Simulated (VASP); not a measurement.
## LiSi2S4: single point with PBE

Crystal: LiSi2S4.

```
Li Si S
1.0
     6.87125    0.00000    0.00000
     0.00000    6.87125    0.00000
     0.00000    0.00000    2.50539
Li Si S
1 2 4
Cartesian
  3.4356 3.4356 1.2527
  0.0000 3.4356 0.0000
  3.4356 0.0000 0.0000
  5.1072 5.1072 0.0000
  1.7641 1.7641 0.0000
  1.7641 5.1072 0.0000
  5.1072 1.7641 0.0000
```

```json
{
  "Program": "VASP 6.6.1",
  "Task": "single point",
  "Functional": "PBE",
  "Potentials or basis": "VASP PAW PBE potentials, release 64 (Li_sv, Si, S)",
  "Cutoff": "520 eV",
  "k mesh": "6 × 6 × 16",
  "Occupations": "gaussian, width 0.1 eV",
  "Spin": "no spin polarisation",
  "Dipole correction": "no",
  "Further INCAR settings": "ALGO = Fast; EDIFF = 1e-07; NBANDS = 26"
}
```

The band gap on the k mesh is zero (an odd number of electrons rules out a gap without spin polarisation).

Levels at points of the mesh, in eV from the Fermi level:
| k point | band 14 | band 15 | band 16 | band 17 | band 18 | band 19 | band 20 | band 21 | band 22 | band 23 |
| --- | --- | --- | --- | --- | --- | --- | --- | --- | --- | --- |
| (0.00, 0.00, 0.00) | -1.57 | 0.07 | 0.29 | 0.29 | 3.55 | 3.69 | 3.87 | 3.99 | 3.99 | 4.29 |
| (0.50, 0.00, 0.00) | -2.63 | -2.15 | 3.36 | 3.37 | 3.52 | 3.71 | 3.81 | 4.10 | 4.17 | 4.20 |
| (0.50, 0.50, 0.00) | -1.33 | -1.33 | 0.61 | 1.33 | 3.88 | 3.91 | 3.91 | 4.06 | 6.20 | 6.61 |
| (0.00, 0.00, 0.50) | -2.97 | -1.70 | -1.63 | -1.14 | -0.32 | -0.32 | 0.66 | 2.74 | 2.74 | 3.91 |
| (0.50, 0.00, 0.50) | -2.82 | -2.64 | -2.21 | -1.71 | -0.08 | 0.18 | 0.65 | 1.19 | 3.99 | 4.08 |
| (0.50, 0.50, 0.50) | -2.64 | -2.64 | -1.79 | -1.10 | -1.10 | -0.81 | 2.55 | 2.55 | 3.00 | 3.59 |

Wall time 4.8 min on 1 thread of Intel(R) Xeon(R) Platinum 8488C (Sapphire Rapids), on a shared host, peak memory 0.37 GiB.
